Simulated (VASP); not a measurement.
# Cr (P6/mmm) in VASP: further runs

The runs below take Cr through relaxation of cell and atoms, single point, with LDA.

Program: VASP 6.6.1. These are calculated values, not measurements. Logs are shortened: lines on timing, memory, paths and dates and some standing lists are left out, and cuts for length are marked.

## 1. The cell of the first run

The structure is hexagonal, space group P6/mmm (No. 191). The conventional cell has a = 4.077 Å, b = 4.077 Å, c = 2.499 Å, α = 90.00°, β = 90.00°, γ = 120.00°. Cr (site symmetry 6/mmm) has 14 Cr at 2.50 to 2.67 Å within 3.3 Å. Within 3.1 Å of Cr (site symmetry -6m2) lie 11 Cr at 2.35 to 2.67 Å.

## 2. Relaxation of cell and atoms, LDA

Input file INCAR:

```
PREC = Accurate
ENCUT = 600
EDIFF = 1E-7
ISMEAR = -1
SIGMA = 0.1
LREAL = F
LASPH = T
NELM = 100
ALGO = Normal
ISIF = 3
LWAVE = F
LCHARG = F
GGA = CA
IBRION = 2
NSW = 80
EDIFFG = -0.01
```

Input file KPOINTS:

```
Automatic mesh
0
Gamma
  9 9 13
```

Input file POSCAR:

```
Cr
1.0
    4.0770582338      0.0000000000      0.0000000000
   -2.0385291169      3.5308360031      0.0000000000
    0.0000000000      0.0000000000      2.4992366973
Cr
3
Direct
    0.0000000000      0.0000000000      0.0000000000
    0.3333333333      0.6666666667      0.5000000000
    0.6666666667      0.3333333333      0.5000000000
```

Potentials or basis: VASP PAW LDA potentials, release 64 (Cr_pv).

Started as:

```
$ cat potpaw_LDA.64/Cr_pv/POTCAR > POTCAR
$ mpirun -np 1 vasp_std > vasp.out
```

OUTCAR:

```text
PREC = Accurate
   ENCUT = 600
   EDIFF = 1E-7
   ISMEAR = -1
   LREAL = F
   LASPH = T
   NELM = 100
   ISIF = 3
   GGA = CA
   IBRION = 2
   NSW = 80
   EDIFFG = -0.01

 ion  position               nearest neighbor table
   1  0.000  0.000  0.000-   2 2.67   3 2.67   2 2.67   3 2.67   2 2.67   2 2.67   3 2.67   3 2.67
                             3 2.67   3 2.67   2 2.67   2 2.67
   2  0.333  0.667  0.500-   3 2.35   3 2.35   3 2.35   1 2.67   1 2.67   1 2.67   1 2.67   1 2.67
                             1 2.67
   3  0.667  0.333  0.500-   2 2.35   2 2.35   2 2.35   1 2.67   1 2.67   1 2.67   1 2.67   1 2.67
                             1 2.67

  LATTYP: Found a hexagonal cell.
 ALAT       =     4.0770582338
 C/A-ratio  =     0.6130000000

  Lattice vectors:

 A1 = (   4.0770582338,   0.0000000000,   0.0000000000)
 A2 = (  -2.0385291169,   3.5308360031,   0.0000000000)
 A3 = (   0.0000000000,   0.0000000000,   2.4992366973)

Analysis of symmetry for initial positions (statically):
=====================================================================
 Subroutine PRICEL returns:
 Original cell was already a primitive cell.

 Routine SETGRP: Setting up the symmetry group for a
 hexagonal supercell.

 Subroutine GETGRP returns: Found 24 space group operations
 (whereof 24 operations were pure point group operations)
 out of a pool of 24 trial point group operations.

The static configuration has the point symmetry D_6h.

Analysis of symmetry for dynamics (positions and initial velocities):
=====================================================================
 Subroutine PRICEL returns:
 Original cell was already a primitive cell.

 Routine SETGRP: Setting up the symmetry group for a
 hexagonal supercell.

 Subroutine GETGRP returns: Found 24 space group operations
 (whereof 24 operations were pure point group operations)
 out of a pool of 24 trial point group operations.

The dynamic configuration has the point symmetry D_6h.

 Subroutine INISYM returns: Found 24 space group operations
 (whereof 24 operations are pure point group operations),
 and found     1 'primitive' translations

----------------------------------------------------------------------------------------

                                     Primitive cell

  volume of cell :      35.9776

  direct lattice vectors                    reciprocal lattice vectors
     4.077058234  0.000000000  0.000000000     0.245274888  0.141609522  0.000000000
[... 92 lines left out ...]
   IBRION =      2    ionic relax: 0-MD 1-quasi-New 2-CG
   NFREE  =      1    steps in history (QN), initial steepest desc. (CG)
   ISIF   =      3    stress and relaxation
   ISYM   =      2    0-nonsym 1-usesym 2-fastsym
   POTIM  = 0.5000    time-step for ionic-motion
   TEBEG  =    0.0;   TEEND  =   0.0 temperature during run
   PSTRESS=    0.0 pullay stress
   NELECT =      36.0000    total number of electrons
   NUPDOWN=      -1.0000    fix difference up-down
   EMIN   =  10.00;   EMAX   =-10.00  energy-range for DOS
   EFERMI =   0.00;   METHOD = LEGACY
   ISMEAR =    -1;   SIGMA  =   0.10  broadening in eV -4-tet -1-fermi 0-gaus
   EFERMI_NEDOS =   21; number of points for ismear=-14 and -15
   IALGO  =     38    algorithm
   IMIX   =      4    mixing-type and parameters
     AMIX     =   0.40;   BMIX     =  1.00
     AMIX_MAG =   1.60;   BMIX_MAG =  1.00
  volume/ion in A,a.u.               =      11.99        80.93
  Fermi-wavevector in a.u.,A,eV,Ry     =   1.637439  3.094310 36.480015  2.681205
  Thomas-Fermi vector in A             =   2.728578
   LORBIT       =      0    0 simple, 1 ext, 2 COOP (PROOUT), +10 PAW based schemes
   GGA     = CA    functional components
   LHFCALC =     F    Hartree Fock is set to
   AEXX    =    0.0000 exact exchange contribution
   IVDW    =     0    specifies the selected vdW correction
   LEPSILON=     F    determine dielectric tensor
   LRPA    =     F    only Hartree local field effects (RPA)
 conjugate gradient relaxation of ions
 non-spin polarized calculation
  energy-cutoff  :      600.00
  volume of cell :       35.98
 maximum number of plane-waves:      1222
 NGX is ok and might be reduce to    36
   NGX = 17   NGY = 17   NGZ =  9

--------------------------------------- Ionic step        1  -------------------------------------------

 number of electron      36.0000009 magnetization

 Free energy of the ion-electron system (eV)
  ---------------------------------------------------
  ext. energy  EPLUGINS =         0.00000000
  ---------------------------------------------------
  free energy    TOTEN  =       -30.43417844 eV

  energy without entropy =      -30.21633627  energy(sigma->0) =      -30.32525735

------------------------ aborting loop because EDIFF is reached ----------------------------------------

  FORCE on cell =-STRESS in cart. coord.  units (eV):
  Direction    XX          YY          ZZ          XY          YZ          ZX
  --------------------------------------------------------------------------------------
  -------------------------------------------------------------------------------------
  Total       -1.9374729     -1.9374729     -7.5203574      0.0000000      0.0000000      0.0000000
  in kB      -86.2808399    -86.2808399   -334.9015925      0.0000000      0.0000000      0.0000000
  external PRESSURE =    -169.1544241 kB  Pullay stress =       0.0000000 kB
[... 283 lines left out ...]
--------------------------------------- Ionic step        9  -------------------------------------------

 number of electron      36.0000005 magnetization

 Free energy of the ion-electron system (eV)
  ---------------------------------------------------
  ext. energy  EPLUGINS =         0.00000000
  ---------------------------------------------------
  free energy    TOTEN  =       -30.93409493 eV

  energy without entropy =      -30.79631981  energy(sigma->0) =      -30.86520737

 E-fermi :  11.3041     XC(G=0): -14.2044

 val. band max:       11.3024751812   @ k =   0.1111   0.1111   0.3846
 cond. band min:      11.3057090566   @ k =   0.0000   0.0000   0.3846
 fundamental gap:      0.0032338753
 Fermi energy:        11.3041473544

 k-point     1 :       0.0000    0.0000    0.0000
  band No.  band energies     occupation
      1     -31.5089      2.00000
      2     -31.5089      2.00000
      3     -31.4736      2.00000
      4     -31.4736      2.00000
      5     -30.8133      2.00000
      6     -30.8133      2.00000
[... 589 lines left out ...]
     21      12.9674      0.00000
     22      12.9674      0.00000

 [... further k-points ...]
[... 5 lines left out ...]
  --------------------------------------------------------------------------------------
  -------------------------------------------------------------------------------------
  Total        0.0174453      0.0174453      0.0103767      0.0000000     -0.0000000      0.0000000
  in kB        0.8395217      0.8395217      0.4993598      0.0000000     -0.0000000      0.0000000
  external PRESSURE =       0.7261344 kB  Pullay stress =       0.0000000 kB
[... 18 lines left out ...]
  FREE ENERGIE OF THE ION-ELECTRON SYSTEM (eV)
  ---------------------------------------------------
  free  energy   TOTEN  =       -30.9340949278 eV

  energy  without entropy=      -30.7963198102  energy(sigma->0) =      -30.86520737

 reached required accuracy - stopping structural energy minimisation
```

CONTCAR:

```text
Cr
   1.00000000000000
     4.1511049541547766   -0.0000000000000000   -0.0000000000000000
    -2.0755524770773883    3.5949623439900646    0.0000000000000000
    -0.0000000000000000   -0.0000000000000000    2.2310005605054815
  Cr
     3
Direct
     0.0000000000000000    1.0000000000000000    1.0000000000000000
     0.3333333332999970    0.6666666667000030    0.5000000000000000
     0.6666666667000030    0.3333333332999970    0.5000000000000000

  0.00000000E+00  0.00000000E+00  0.00000000E+00
  0.00000000E+00  0.00000000E+00  0.00000000E+00
  0.00000000E+00  0.00000000E+00  0.00000000E+00
```

Run time: 11 min. Hardware: 1 thread of AMD EPYC 7R43 (Zen 3), shared host; peak memory 0.17 GiB.

Results:

- Free energy: -30.9341 eV
- Relaxed volume: 11.10 Å³/atom
- Relaxed cell: a = 4.151 Å, b = 4.151 Å, c = 2.231 Å, α = 90.00°, β = 90.00°, γ = 120.00°
- Space group after relaxing (to 0.05 Å): P6/mmm (No. 191)
- Energy gained by relaxing: 166.6 meV/atom
- Ionic steps: 9
- Pressure after relaxing: 0.1 GPa
- Band gap on the k mesh: zero (band 18 reaches 11.77 eV, above the bottom of band 19 at 10.89 eV)

Step by step:
```tsv
step	energy change (eV)	largest force (eV/Å)	pressure (GPa)	volume (Å³)
1	0.0000	0.0000	-16.92	35.98
2	-0.0640	0.0000	40.12	29.69
3	-0.3282	0.0000	8.29	32.37
4	-0.4342	0.0000	9.59	32.36
5	-0.4775	0.0000	8.12	32.39
6	-0.4565	0.0000	-10.04	34.63
7	-0.4998	0.0000	-0.07	33.31
8	-0.4998	0.0000	0.07	33.29
9	-0.4999	0.0000	0.07	33.29
```

Final structure:
```xyz
3
Lattice="4.1511 0.0000 0.0000 -2.0756 3.5950 0.0000 0.0000 0.0000 2.2310" Properties=species:S:1:pos:R:3 pbc="T T T"
Cr   -2.0756    3.5950    2.2310
Cr    0.0000    2.3966    1.1155
Cr    2.0756    1.1983    1.1155
```

Caveat: the run has no spin polarisation.

## 3. Single point, LDA, collinear spin, ferromagnetic start

This run uses another cell than the first one, of 11.08 Å³/atom, 0.924 times its volume.

Input file INCAR:

```
SYSTEM = Cr
PREC = Accurate ; ENCUT = 520
EDIFF = 1E-6 ; ISMEAR = -1
SIGMA = 0.05 ; LREAL = .FALSE.
LASPH = .TRUE. ; NELM = 150
ALGO = Normal ; ISIF = 2
LWAVE = .FALSE. ; LCHARG = .TRUE.
ISPIN = 2 ; MAGMOM = 1.5 1.5 1.5
LORBIT = 11 ; LMAXMIX = 4
LELF = .TRUE. ; LVHAR = .TRUE.
NBANDS = 29
```

Input file KPOINTS:

```
regular mesh
0
G
  9 9 13
  0 0 0
```

Input file POSCAR:

```
Cr
1.0
    4.1533729889      0.0000000000      0.0000000000
   -2.0766864944      3.5969265197      0.0000000000
    0.0000000000      0.0000000000      2.2258487003
Cr
3
Direct
    1.0000000000      1.0000000000      0.0000000000
    0.3333333333      0.6666666667      0.5000000000
    0.6666666667      0.3333333333      0.5000000000
```

Potentials or basis: VASP PAW LDA potentials, release 64 (Cr_pv).

Started as:

```
$ cat potpaw_LDA.64/Cr_pv/POTCAR > POTCAR
$ mpirun -np 1 vasp_std > vasp.out
```

Wall time 59 s (1 thread of Intel Xeon 6975P-C (Granite Rapids), shared host); peak memory 0.21 GiB.

Results (log left out):

```yaml
Free_energy: -30.8791 eV
Pressure: 0.2 GPa
Band_gap_on_the_k_mesh: zero (filled and empty bands overlap)
Net_moment: 0.00 μB per cell
Valence_electrons_inside_the_program's_atomic_spheres: Cr 11.16, 11.23
```

Stress tensor (GPa, compression positive):
```
0.15 0.00 0.00
0.00 0.15 0.00
0.00 0.00 0.30
```

Levels at points of the mesh, in eV from the Fermi level:
Spin up:
```tsv
k point	band 14	band 15	band 16	band 17	band 18	band 19	band 20	band 21	band 22	band 23
(0.00, 0.00, 0.00)	-2.28	-2.20	-2.20	-2.05	-0.42	-0.42	1.43	1.43	1.50	1.50
```
Spin down:
```tsv
k point	band 15	band 16	band 17	band 18	band 19	band 20	band 21	band 22
(0.00, 0.00, 0.00)	-2.20	-2.20	-2.05	-0.42	-0.42	1.43	1.43	1.50
```

Caveat: the starting moments collapsed, and a magnetic state may lie lower.

## 4. Single point, LDA, collinear spin, ferromagnetic start (volume scaled by 0.88)

Input file INCAR:

```
PREC = Accurate ; ENCUT = 520
EDIFF = 1E-7 ; ISMEAR = -1
SIGMA = 0.05 ; LREAL = False
LASPH = True ; NELM = 150
ALGO = Normal ; ISIF = 2
LWAVE = False ; LCHARG = False
ISPIN = 2 ; MAGMOM = 1.5 1.5 1.5
LORBIT = 11 ; LMAXMIX = 4
NBANDS = 29
```

Input file KPOINTS:

```
regular mesh
0
Gamma
  10 10 16
```

Input file POSCAR:

```
Cr
1.0
    3.9801107625      0.0000000000      0.0000000000
   -1.9900553813      3.4468770302      0.0000000000
    0.0000000000      0.0000000000      2.1329951322
Cr
3
Direct
    1.0000000000      1.0000000000      0.0000000000
    0.3333333333      0.6666666667      0.5000000000
    0.6666666667      0.3333333333      0.5000000000
```

Potentials or basis: VASP PAW LDA potentials, release 64 (Cr_pv).

Started as:

```
$ cat potpaw_LDA.64/Cr_pv/POTCAR > POTCAR
$ mpirun -np 1 vasp_std > vasp.out
```

OUTCAR:

```text
PREC = Accurate
   ENCUT = 520
   EDIFF = 1E-7
   ISMEAR = -1
   LREAL = False
   LASPH = True
   NELM = 150
   ISIF = 2
   ISPIN = 2
   LORBIT = 11

 ion  position               nearest neighbor table
   1  0.000  0.000  0.000-   2 2.53   3 2.53   2 2.53   3 2.53   3 2.53   3 2.53   2 2.53   2 2.53
                             3 2.53   3 2.53   2 2.53   2 2.53
   2  0.333  0.667  0.500-   3 2.30   3 2.30   3 2.30   1 2.53   1 2.53   1 2.53   1 2.53   1 2.53
                             1 2.53   3 3.14   3 3.14   3 3.14   3 3.14   3 3.14   3 3.14
   3  0.667  0.333  0.500-   2 2.30   2 2.30   2 2.30   1 2.53   1 2.53   1 2.53   1 2.53   1 2.53
                             1 2.53   2 3.14   2 3.14   2 3.14   2 3.14   2 3.14   2 3.14

  LATTYP: Found a hexagonal cell.
 ALAT       =     3.9801107625
 C/A-ratio  =     0.5359135108

[... 1765 lines left out ...]
    -1.990055381  3.446877030  0.000000000     0.000000000  0.290117690  0.000000000
     0.000000000  0.000000000  2.132995132     0.000000000  0.000000000  0.468824324

 POSITION                                       TOTAL-FORCE (eV/Angst)
 -----------------------------------------------------------------------------------
      0.00000      0.00000      0.00000        -0.000000      0.000000      0.000000
     -0.00000      2.29792      1.06650        -0.000000      0.000000      0.000000
      1.99006      1.14896      1.06650         0.000000      0.000000     -0.000000
 -----------------------------------------------------------------------------------
    total drift:                               -0.000000      0.000000      0.000000

  FREE ENERGIE OF THE ION-ELECTRON SYSTEM (eV)
  ---------------------------------------------------
  free  energy   TOTEN  =       -30.3410098644 eV

  energy  without entropy=      -30.3062178432  energy(sigma->0) =      -30.32361385

 total charge

# of ion       s       p       d       tot
------------------------------------------
    1        0.476   6.504   4.504  11.484
    2        0.486   6.474   4.597  11.557
    3        0.486   6.474   4.597  11.557
--------------------------------------------------
tot          1.448  19.452  13.699  34.598

 magnetization (x)

# of ion       s       p       d       tot
------------------------------------------
    1        0.000   0.000   0.000   0.000
    2        0.000   0.000   0.000   0.000
    3        0.000   0.000   0.000   0.000
--------------------------------------------------
tot          0.000   0.000   0.000   0.000
```

Run time: 1.9 min. Hardware: 1 thread of Intel Xeon 6975P-C (Granite Rapids), shared host; peak memory 0.24 GiB.

What came out:

- Free energy: -30.3410 eV
- Pressure: 47.1 GPa
- Band gap on the k mesh: zero (filled and empty bands overlap)
- Net moment: 0.00 μB per cell
- Valence electrons inside the program's atomic spheres: Cr 11.48, 11.56

Caveat: the cell differs from its parent crystal (volume scaled by 0.88); the starting moments collapsed, and a magnetic state may lie lower.

## 5. Single point, LDA, collinear spin, ferromagnetic start (volume scaled by 1.04)

Input file INCAR:

```
SYSTEM = Cr
ALGO = Normal ; EDIFF = 1E-6
ENCUT = 520 ; ISIF = 2
ISMEAR = -1 ; ISPIN = 2
LASPH = .True. ; LCHARG = .True.
LELF = .True. ; LMAXMIX = 4
LORBIT = 11 ; LREAL = .False.
LVHAR = .True. ; LWAVE = .False.
MAGMOM = 1.5 1.5 1.5 ; NBANDS = 29
NELM = 150 ; PREC = Accurate
SIGMA = 0.05
```

Input file KPOINTS:

```
k-points
0
Gamma
  10 10 16
  0 0 0
```

Input file POSCAR:

```
Cr
1.0
    4.2080289012      0.0000000000      0.0000000000
   -2.1040144506      3.6442599283      0.0000000000
    0.0000000000      0.0000000000      2.2551395422
Cr
3
Direct
    1.0000000000      1.0000000000      0.0000000000
    0.3333333333      0.6666666667      0.5000000000
    0.6666666667      0.3333333333      0.5000000000
```

Started as:

```
$ cat potpaw_LDA.64/Cr_pv/POTCAR > POTCAR
$ mpirun -np 1 vasp_std > vasp.out
```

Run time: 1.7 min. Hardware: 1 thread of Intel Xeon 6975P-C (Granite Rapids), shared host; peak memory 0.26 GiB.

Results (log left out):

```yaml
Free_energy: -30.8324 eV
Pressure: -9.8 GPa
Band_gap_on_the_k_mesh: zero (filled and empty bands overlap)
Net_moment: 0.00 μB per cell
Valence_electrons_inside_the_program's_atomic_spheres: Cr 11.07, 11.14
```

Stress tensor (GPa, compression positive):
```
-10.01   0.00   0.00
  0.00 -10.01   0.00
  0.00   0.00  -9.49
```

Levels at points of the mesh, in eV from the Fermi level:
Spin up:
```tsv
k point	band 14	band 15	band 16	band 17	band 18	band 19	band 20	band 21	band 22	band 23
(0.00, 0.00, 0.00)	-2.18	-2.11	-2.11	-1.94	-0.38	-0.38	1.38	1.38	1.44	1.44
(0.50, 0.00, 0.00)	-2.52	-2.05	-1.89	-1.72	0.52	0.82	1.37	1.52	1.59	1.80
(0.00, 0.00, 0.50)	-2.41	-1.54	-1.02	-1.02	0.09	0.09	1.56	1.56	2.00	2.00
(0.50, 0.00, 0.50)	-2.00	-1.42	-1.38	-0.18	-0.11	0.88	1.07	1.53	1.63	2.63
```
Spin down:
| k point | band 14 | band 15 | band 16 | band 17 | band 18 | band 19 | band 20 | band 21 | band 22 | band 23 |
| --- | --- | --- | --- | --- | --- | --- | --- | --- | --- | --- |
| (0.00, 0.00, 0.00) | -2.18 | -2.11 | -2.11 | -1.94 | -0.38 | -0.38 | 1.38 | 1.38 | 1.44 | 1.44 |
| (0.50, 0.00, 0.00) | -2.52 | -2.05 | -1.89 | -1.72 | 0.52 | 0.82 | 1.37 | 1.52 | 1.59 | 1.80 |
| (0.00, 0.00, 0.50) | -2.41 | -1.54 | -1.02 | -1.02 | 0.10 | 0.10 | 1.56 | 1.56 | 2.00 | 2.00 |
| (0.50, 0.00, 0.50) | -2.00 | -1.42 | -1.38 | -0.18 | -0.11 | 0.88 | 1.07 | 1.53 | 1.63 | 2.63 |

Caveat: the cell differs from its parent crystal (volume scaled by 1.04); the starting moments collapsed, and a magnetic state may lie lower.

## 6. Single point, LDA, collinear spin, ferromagnetic start (volume scaled by 1.08)

Input file INCAR:

```
ALGO = Normal
EDIFF = 1E-7
ENCUT = 520
ISIF = 2
ISMEAR = -1
ISPIN = 2
LASPH = T
LCHARG = T
LELF = T
LMAXMIX = 4
LORBIT = 11
LREAL = F
LVHAR = T
LWAVE = F
MAGMOM = 1.5 1.5 1.5
NBANDS = 29
NELM = 150
PREC = Accurate
SIGMA = 0.05
```

Input file KPOINTS:

```
k-points
0
Gamma
  10 10 16
```

Input file POSCAR:

```
Cr
1.0
    4.2613007451      0.0000000000      0.0000000000
   -2.1306503726      3.6903946984      0.0000000000
    0.0000000000      0.0000000000      2.2836886430
Cr
3
Direct
    1.0000000000      1.0000000000      0.0000000000
    0.3333333333      0.6666666667      0.5000000000
    0.6666666667      0.3333333333      0.5000000000
```

Potentials or basis: VASP PAW LDA potentials, release 64 (Cr_pv).

Started as:

```
$ cat potpaw_LDA.64/Cr_pv/POTCAR > POTCAR
$ mpirun -np 1 vasp_std > vasp.out
```

It took 4.6 min on 1 thread of AMD EPYC 7R43 (Zen 3), shared host; peak memory 0.23 GiB.

Results (log left out):

```
Free energy                                           : -30.7161 eV
Pressure                                              : -18.0 GPa
Band gap on the k mesh                                : zero (filled and empty bands overlap)
Net moment                                            : 0.00 μB per cell
Valence electrons inside the program's atomic spheres : Cr 10.99, 11.06
```

Stress tensor (GPa, compression positive):
```
-17.90   0.00   0.00
  0.00 -17.90   0.00
  0.00   0.00 -18.35
```

Levels at points of the mesh, in eV from the Fermi level:
Spin up:
| k point | band 15 | band 16 | band 17 | band 18 | band 19 | band 20 | band 21 | band 22 |
| --- | --- | --- | --- | --- | --- | --- | --- | --- |
| (0.00, 0.00, 0.00) | -2.02 | -2.02 | -1.85 | -0.35 | -0.35 | 1.32 | 1.32 | 1.38 |
| (0.50, 0.00, 0.00) | -1.94 | -1.81 | -1.62 | 0.45 | 0.78 | 1.29 | 1.45 | 1.51 |
| (0.00, 0.00, 0.50) | -1.52 | -0.96 | -0.96 | 0.09 | 0.09 | 1.48 | 1.48 | 1.90 |
| (0.50, 0.00, 0.50) | -1.35 | -1.30 | -0.17 | -0.10 | 0.84 | 0.99 | 1.45 | 1.56 |
Spin down:
```
           k point  band 16  band 17  band 18  band 19  band 20  band 21
(0.00, 0.00, 0.00)    -2.02    -1.85    -0.35    -0.35     1.32     1.32
(0.50, 0.00, 0.00)    -1.81    -1.62     0.45     0.78     1.29     1.45
(0.00, 0.00, 0.50)    -0.96    -0.96     0.09     0.09     1.48     1.48
(0.50, 0.00, 0.50)    -1.30    -0.17    -0.10     0.84     0.99     1.45
```

Caveat: the cell differs from its parent crystal (volume scaled by 1.08); the starting moments collapsed, and a magnetic state may lie lower.
